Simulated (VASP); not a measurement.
# NbTe7 (P-43m) in VASP: single point with PBE

Aim: the single point of NbTe7 with PBE.

All numbers are computed with VASP 6.6.1; they aren't measurements. Logs are shortened: lines on timing, memory, paths and dates and some standing lists are left out, and cuts for length are marked.

**1. The cell of the first run**

Symmetry: P-43m, No. 215, cubic system. The conventional cell has a = 7.040 Å, b = 7.040 Å, c = 7.040 Å, α = 90.00°, β = 90.00°, γ = 90.00°. Nb (site symmetry -43m) has 4 Te at 2.64 Å within 3.5 Å. Te (site symmetry 3m) has 1 Nb at 2.64 Å and 3 Te at 3.21 Å within 3.5 Å. Te (site symmetry -42m) has 4 Te at 3.21 Å within 4.2 Å.

The cell was generated, and may not be a known phase.

**2. Single point, PBE**

The input, INCAR:

```
PREC = Accurate
ENCUT = 500
EDIFF = 1E-6
ISMEAR = 0
SIGMA = 0.2
LREAL = False
LASPH = True
NELM = 120
ALGO = Normal
ISIF = 2
LWAVE = False
LCHARG = False
GGA = PE
NBANDS = 38
GGA_COMPAT = False
```

The input, KPOINTS:

```
Automatic mesh
0
Gamma
  3 3 3
```

The input, POSCAR:

```
NbTe7
1.0
    7.0398515497      0.0000000000      0.0000000000
    0.0000000000      7.0398515497      0.0000000000
    0.0000000000      0.0000000000      7.0398515497
Nb Te
1 7
Direct
    0.0000000000      0.0000000000      0.0000000000
    0.2162919935      0.2162919935      0.2162919935
    0.0000000000      0.5000000000      0.5000000000
    0.5000000000      0.5000000000      0.0000000000
    0.5000000000      0.0000000000      0.5000000000
    0.7837080065      0.2162919935      0.7837080065
    0.7837080065      0.7837080065      0.2162919935
    0.2162919935      0.7837080065      0.7837080065
```

Potentials or basis: VASP PAW PBE potentials, release 64 (Nb_sv, Te).

Run with:

```bash
$ cat potpaw_PBE.64/Nb_sv/POTCAR potpaw_PBE.64/Te/POTCAR > POTCAR
$ mpirun -np 1 vasp_std > vasp.out
```

OUTCAR:

```text
PREC = Accurate
   ENCUT = 500
   EDIFF = 1E-6
   ISMEAR = 0
   LREAL = False
   LASPH = True
   NELM = 120
   ISIF = 2
   GGA = PE

 ion  position               nearest neighbor table
   1  0.000  0.000  0.000-   2 2.64   6 2.64   7 2.64   8 2.64
   2  0.216  0.216  0.216-   1 2.64   3 3.21   4 3.21   5 3.21
   3  0.000  0.500  0.500-   2 3.21   6 3.21   7 3.21   8 3.21
   4  0.500  0.500  0.000-   2 3.21   6 3.21   7 3.21   8 3.21
   5  0.500  0.000  0.500-   2 3.21   6 3.21   7 3.21   8 3.21
   6  0.784  0.216  0.784-   1 2.64   3 3.21   4 3.21   5 3.21
   7  0.784  0.784  0.216-   1 2.64   3 3.21   4 3.21   5 3.21
   8  0.216  0.784  0.784-   1 2.64   3 3.21   4 3.21   5 3.21

  LATTYP: Found a simple cubic cell.
 ALAT       =     7.0398515497

  Lattice vectors:

 A1 = (   7.0398515497,   0.0000000000,   0.0000000000)
 A2 = (   0.0000000000,   7.0398515497,   0.0000000000)
 A3 = (   0.0000000000,   0.0000000000,   7.0398515497)

Analysis of symmetry for initial positions (statically):
=====================================================================
 Subroutine PRICEL returns:
 Original cell was already a primitive cell.

 Routine SETGRP: Setting up the symmetry group for a
 simple cubic supercell.

 Subroutine GETGRP returns: Found 24 space group operations
 (whereof 24 operations were pure point group operations)
 out of a pool of 48 trial point group operations.

The static configuration has the point symmetry T_d .

Analysis of symmetry for dynamics (positions and initial velocities):
=====================================================================
 Subroutine PRICEL returns:
 Original cell was already a primitive cell.

 Routine SETGRP: Setting up the symmetry group for a
 simple cubic supercell.

 Subroutine GETGRP returns: Found 24 space group operations
 (whereof 24 operations were pure point group operations)
 out of a pool of 48 trial point group operations.

The dynamic configuration has the point symmetry T_d .

 Subroutine INISYM returns: Found 24 space group operations
 (whereof 24 operations are pure point group operations),
 and found     1 'primitive' translations

----------------------------------------------------------------------------------------

                                     Primitive cell

  volume of cell :     348.8916

  direct lattice vectors                    reciprocal lattice vectors
     7.039851550  0.000000000  0.000000000     0.142048450  0.000000000  0.000000000
     0.000000000  7.039851550  0.000000000     0.000000000  0.142048450  0.000000000
     0.000000000  0.000000000  7.039851550     0.000000000  0.000000000  0.142048450

  length of vectors
     7.039851550  7.039851550  7.039851550     0.142048450  0.142048450  0.142048450

  position of ions in fractional coordinates (direct lattice)
     0.000000000  0.000000000  0.000000000
     0.216291994  0.216291994  0.216291994
     0.000000000  0.500000000  0.500000000
     0.500000000  0.500000000  0.000000000
     0.500000000  0.000000000  0.500000000
     0.783708006  0.216291994  0.783708006
     0.783708006  0.783708006  0.216291994
     0.216291994  0.783708006  0.783708006

  ion indices of the primitive-cell ions
   primitive index   ion index
                 1           1
                 2           2
                 3           3
                 4           4
                 5           5
                 6           6
                 7           7
                 8           8

----------------------------------------------------------------------------------------

 KPOINTS: Automatic mesh

Automatic generation of k-mesh.
 Grid dimensions read from file:
 generate k-points for:    3    3    3

 Generating k-lattice:

  Cartesian coordinates                     Fractional coordinates (reciprocal lattice)
     0.047349483  0.000000000  0.000000000     0.333333333  0.000000000  0.000000000
     0.000000000  0.047349483  0.000000000     0.000000000  0.333333333  0.000000000
     0.000000000  0.000000000  0.047349483     0.000000000  0.000000000  0.333333333

  Length of vectors
     0.047349483  0.047349483  0.047349483

  Shift w.r.t. Gamma in fractional coordinates (k-lattice)
     0.000000000  0.000000000  0.000000000

 Subroutine IBZKPT returns following result:
 ===========================================

 Found      4 irreducible k-points:

 Following reciprocal coordinates:
            Coordinates               Weight
  0.000000  0.000000  0.000000      1.000000
  0.333333  0.000000  0.000000      6.000000
  0.333333  0.333333  0.000000     12.000000
  0.333333  0.333333  0.333333      8.000000
   k-points           NKPTS =      4   k-points in BZ     NKDIM =      4   number of bands    NBANDS=     38
   number of dos      NEDOS =    301   number of ions     NIONS =      8
   total plane-waves  NPLWV = 157464
   dimension x,y,z NGX =    54 NGY =   54 NGZ =   54
   dimension x,y,z NGXF=   108 NGYF=  108 NGZF=  108
   ions per type =               1   7
   NGX,Y,Z   is equivalent  to a cutoff of  12.75, 12.75, 12.75 a.u.
   NGXF,Y,Z  is equivalent  to a cutoff of  25.50, 25.50, 25.50 a.u.
 SYSTEM =  unknown system
   PREC   = accura    normal or accurate (medium, high low for compatibility)
   ISTART =      0    job   : 0-new  1-cont  2-samecut
   ICHARG =      2    charge: 1-file 2-atom 10-const
   ISPIN  =      1    spin polarized calculation?
   LNONCOLLINEAR =      F non collinear calculations
   LSORBIT =      F    spin-orbit coupling
   LASPH  =      T    aspherical Exc in radial PAW
   ENCUT  =  500.0 eV  36.75 Ry    6.06 a.u.  12.84 12.84 12.84*2*pi/ulx,y,z
   NELM   =    120;   NELMIN=  2; NELMDL= -5     # of ELM steps
   EDIFF  = 0.1E-05   stopping-criterion for ELM
   LREAL  =      F    real-space projection
   EDIFFG = 0.1E-04   stopping-criterion for IOM
   NSW    =      0    number of steps for IOM
   IBRION =     -1    ionic relax: 0-MD 1-quasi-New 2-CG
   NFREE  =      0    steps in history (QN), initial steepest desc. (CG)
   ISIF   =      2    stress and relaxation
   ISYM   =      2    0-nonsym 1-usesym 2-fastsym
   POTIM  = 0.5000    time-step for ionic-motion
   TEBEG  =    0.0;   TEEND  =   0.0 temperature during run
   PSTRESS=    0.0 pullay stress
   NELECT =      55.0000    total number of electrons
   NUPDOWN=      -1.0000    fix difference up-down
   EMIN   =  10.00;   EMAX   =-10.00  energy-range for DOS
   EFERMI =   0.00;   METHOD = LEGACY
   ISMEAR =     0;   SIGMA  =   0.20  broadening in eV -4-tet -1-fermi 0-gaus
   EFERMI_NEDOS =   21; number of points for ismear=-14 and -15
   IALGO  =     38    algorithm
   IMIX   =      4    mixing-type and parameters
     AMIX     =   0.40;   BMIX     =  1.00
     AMIX_MAG =   1.60;   BMIX_MAG =  1.00
  volume/ion in A,a.u.               =      43.61       294.30
  Fermi-wavevector in a.u.,A,eV,Ry     =   0.884366  1.671210 10.641170  0.782104
  Thomas-Fermi vector in A             =   2.005257
   LORBIT       =      0    0 simple, 1 ext, 2 COOP (PROOUT), +10 PAW based schemes
   GGA     = PE    functional components
   LHFCALC =     F    Hartree Fock is set to
   AEXX    =    0.0000 exact exchange contribution
   IVDW    =     0    specifies the selected vdW correction
   LEPSILON=     F    determine dielectric tensor
   LRPA    =     F    only Hartree local field effects (RPA)
 non-spin polarized calculation
 Gauss-broadening in eV      SIGMA  =   0.20
  energy-cutoff  :      500.00
  volume of cell :      348.89
 maximum number of plane-waves:      8892
 NGX is ok and might be reduce to    54

 number of electron      55.0000004 magnetization

 Free energy of the ion-electron system (eV)
  ---------------------------------------------------
  ext. energy  EPLUGINS =         0.00000000
  ---------------------------------------------------
  free energy    TOTEN  =       -29.14602777 eV

  energy without entropy =      -28.85399982  energy(sigma->0) =      -29.00001379

 E-fermi :   3.2828     XC(G=0):  -7.7711

 val. band max:        3.2191504490   @ k =   0.3333   0.3333   0.0000
 cond. band min:       3.3208807098   @ k =   0.3333   0.3333   0.3333
 fundamental gap:      0.1017302607
 Fermi energy:         3.2827724598

 k-point     1 :       0.0000    0.0000    0.0000
  band No.  band energies     occupation
      1     -51.6262      2.00000
      2     -27.7567      2.00000
      3     -27.7567      2.00000
      4     -27.7567      2.00000
      5      -8.9701      2.00000
      6      -7.6921      2.00000
[... 30 lines left out ...]
     37       5.1596      0.00000
     38       6.8428      0.00000

 k-point     2 :       0.3333    0.0000    0.0000
  band No.  band energies     occupation
      1     -51.6262      2.00000
      2     -27.7567      2.00000
      3     -27.7567      2.00000
      4     -27.7567      2.00000
      5      -8.7871      2.00000
      6      -8.2637      2.00000
[... 30 lines left out ...]
     37       5.6754      0.00000
     38       7.5292      0.00000

 k-point     3 :       0.3333    0.3333    0.0000
  band No.  band energies     occupation
      1     -51.6262      2.00000
      2     -27.7567      2.00000
      3     -27.7567      2.00000
      4     -27.7567      2.00000
      5      -8.6283      2.00000
      6      -8.2410      2.00000
[... 30 lines left out ...]
     37       5.8478      0.00000
     38       7.9596      0.00000

 k-point     4 :       0.3333    0.3333    0.3333
  band No.  band energies     occupation
      1     -51.6262      2.00000
      2     -27.7567      2.00000
      3     -27.7567      2.00000
      4     -27.7567      2.00000
      5      -8.5089      2.00000
      6      -8.2294      2.00000
[... 30 lines left out ...]
     37       5.8321      0.00000
     38       8.3808      0.00000

------------------------ aborting loop because EDIFF is reached ----------------------------------------

  FORCE on cell =-STRESS in cart. coord.  units (eV):
  Direction    XX          YY          ZZ          XY          YZ          ZX
  --------------------------------------------------------------------------------------
  -------------------------------------------------------------------------------------
  Total       -0.6662794     -0.6662794     -0.6662794      0.0000000      0.0000000      0.0000000
  in kB       -3.0596833     -3.0596833     -3.0596833      0.0000000      0.0000000      0.0000000
  external PRESSURE =      -3.0596833 kB  Pullay stress =       0.0000000 kB

 VOLUME and BASIS-vectors are now :
 -----------------------------------------------------------------------------
  energy-cutoff  :      500.00
  volume of cell :      348.89
      direct lattice vectors                 reciprocal lattice vectors
     7.039851550  0.000000000  0.000000000     0.142048450  0.000000000  0.000000000
     0.000000000  7.039851550  0.000000000     0.000000000  0.142048450  0.000000000
     0.000000000  0.000000000  7.039851550     0.000000000  0.000000000  0.142048450

 POSITION                                       TOTAL-FORCE (eV/Angst)
 -----------------------------------------------------------------------------------
      0.00000      0.00000      0.00000        -0.000000      0.000000      0.000000
      1.52266      1.52266      1.52266         0.033965      0.033965      0.033965
      0.00000      3.51993      3.51993        -0.000000      0.000000     -0.000000
      3.51993      3.51993      0.00000        -0.000000      0.000000     -0.000000
      3.51993      0.00000      3.51993         0.000000      0.000000      0.000000
      5.51719      1.52266      5.51719        -0.033965      0.033965     -0.033965
      5.51719      5.51719      1.52266        -0.033965     -0.033965      0.033965
      1.52266      5.51719      5.51719         0.033965     -0.033965     -0.033965
 -----------------------------------------------------------------------------------
    total drift:                               -0.000000     -0.000000      0.000000

  FREE ENERGIE OF THE ION-ELECTRON SYSTEM (eV)
  ---------------------------------------------------
  free  energy   TOTEN  =       -29.1460277659 eV

  energy  without entropy=      -28.8539998202  energy(sigma->0) =      -29.00001379
```

Wall time 72 s (1 thread of Intel Xeon 8481C, shared host); peak memory 0.41 GiB.

What came out:

```yaml
Free_energy: -29.1460 eV
Pressure: -0.3 GPa
Largest_force: 0.059 eV/Å
Band_gap_on_the_k_mesh: zero (an odd number of electrons rules out a gap without spin polarisation)
```

Forces in eV/Å, atoms in the order of the input:
```
Nb   0.000  0.000  0.000
Te   0.034  0.034  0.034
Te   0.000  0.000  0.000
Te   0.000  0.000  0.000
Te   0.000  0.000  0.000
Te  -0.034  0.034 -0.034
Te  -0.034 -0.034  0.034
Te   0.034 -0.034 -0.034
```

Levels at points of the mesh, in eV from the Fermi level:
```
           k point  band 24  band 25  band 26  band 27  band 28  band 29  band 30  band 31
(0.00, 0.00, 0.00)    -0.54    -0.54    -0.54    -0.19    -0.19    -0.19     1.35     1.35
```

Caveat: spin-orbit coupling is left out, which moves the levels of the heavy elements; an odd number of electrons without spin polarisation forces a metal; a magnetic or distorted state may lie lower.

The gap in the log of VASP goes by the Fermi energy; the results here count the filled bands.